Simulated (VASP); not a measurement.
The system is Mn.

```
Mn
1.0
     2.33246    0.00000    0.00000
     0.00000    2.33246    0.00000
     0.00000    0.00000    2.33246
Mn
1
Direct
  0.00000 0.00000 0.00000
```

This isn't the form of Mn at room conditions, which is a 58-atom cubic cell.

```yaml
Program: VASP 6.6.1
Task: relaxation of cell and atoms
Functional: PBE
Potentials_or_basis: VASP PAW PBE potentials, release 64 (Mn_pv)
Cutoff: 500 eV
k_mesh: 13 × 13 × 13
Occupations: fermi-dirac, width 0.1 eV
Spin: no spin polarisation
```

At the start: pressure -11.5 GPa; volume 12.69 Å³/atom.

Problem. Where does the relaxation end?

Solution. Over 4 steps the energy falls by 28.6 meV/atom and the volume is 11.93 Å³/atom (-6.0 %); space group Pm-3m (No. 221, to 0.1 Å) before and after.

Step by step:
```csv
step,energy change (eV),largest force (eV/Å),pressure (GPa),volume (Å³)
1,0.0000,0.0000,-11.47,12.69
2,0.0161,0.0000,18.20,11.09
3,-0.0286,0.0000,-0.21,11.95
4,-0.0286,0.0000,0.06,11.93
```

Final structure:
```
Mn
1.0
     2.28500    0.00000    0.00000
     0.00000    2.28500    0.00000
     0.00000    0.00000    2.28500
Mn
1
Direct
  0.00000 0.00000 0.00000
```

Caveat: the run has no spin polarisation.

The PBE cell relaxation behind this took 30 s of wall time on one MPI rank of Intel Xeon 8481C. Launch command: `mpirun -np 1 vasp_std > vasp.out`. The host was shared, so the time is rough.
